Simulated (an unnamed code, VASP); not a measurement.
## Ca in VASP and in the unnamed code

Contents of POSCAR:

```
Ca
1.0
    0.0000000000      2.7835023068      2.7835023068
    2.7835023068      0.0000000000      2.7835023068
    2.7835023068      2.7835023068      0.0000000000
Ca
1
Direct
    0.0000000000      0.0000000000      0.0000000000
```

File INCAR.step1:

```
SYSTEM = Ca
PREC = Accurate
ENCUT = 520
ISMEAR = 1
SIGMA = 0.2
LREAL = .FALSE.
LASPH = .TRUE.
NELM = 100
NBANDS = 11
GGA = PE
ALGO = Normal
EDIFF = 1E-4
LWAVE = .TRUE.
LCHARG = .FALSE.
```

The input INCAR.step2:

```
SYSTEM = Ca
PREC = Accurate
ENCUT = 520
EDIFF = 1E-6
ISMEAR = 1
SIGMA = 0.2
LREAL = .FALSE.
LASPH = .TRUE.
NELM = 100
ALGO = Normal
ISIF = 2
LWAVE = .FALSE.
LCHARG = .FALSE.
METAGGA = R2SCAN
LMIXTAU = .TRUE.
NBANDS = 11
ISTART = 1
```

Contents of KPOINTS:

```
regular mesh
0
G
  10 10 10
  0 0 0
```

Input for the unnamed code:

```yaml
crystal:
  lattice:
    - [0.0, 2.7835023068, 2.7835023068]
    - [2.7835023068, 0.0, 2.7835023068]
    - [2.7835023068, 2.7835023068, 0.0]
  atoms:
    - { symbol: Ca, position: [0.0, 0.0, 0.0] }
hamiltonian:
  xc: r2scan
  pseudopotentials:
    kind: paw
    paw:
      Ca: "pseudopotentials/Ca.paw"
basis:
  ecutwfc: 500
  fft_grid_basis: typed
kpoints:
  mp_grid: { grid: [10, 10, 10], shift: [0, 0, 0] }
magnetization:
  spin_polarized: false
scf:
  occupations: { method: methfessel_paxton, width: 0.2 }
  lower_state_search: "off"
output:
  stress: true
```

Alike in both runs: task single point; functional r2SCAN; k mesh 10 × 10 × 10; occupations methfessel-paxton of order 1, width 0.2 eV; no spin polarisation.

|  | VASP | unnamed code |
| --- | --- | --- |
| version | VASP 6.6.1 | unnamed code |
| potentials or method | VASP PAW PBE potentials, release 64 (Ca_sv) | plane waves (500 eV) with PAW, scalar-relativistic |
| plane-wave cutoff (eV) | 520 | 500 |
| valence electrons in the cell | 10 | 10 |

```tsv
	VASP	unnamed code	unnamed code less VASP
pressure (GPa)	0.0	0.0	-0.05
```

VASP's potentials were made for PBE, not for r2SCAN.

How long it took:

|  | VASP | unnamed code |
| --- | --- | --- |
| wall time | not given | 1.5 s |
| run on | 1 core | 2 threads |
| processor | Intel Xeon 8259CL | Arm Neoverse V1 |
| launch command | `mpirun -np 1 vasp_std > vasp.out` | `dft run input.yaml --threads 2 --pin off --max-ram 5120MiB --backend cpu --events-out ev --progress --plain --runs-dir out` |

Each time is that of a single run on a host shared with other jobs, which can slow it. A run may also have computed things that aren't shown. The unnamed code was a development build.
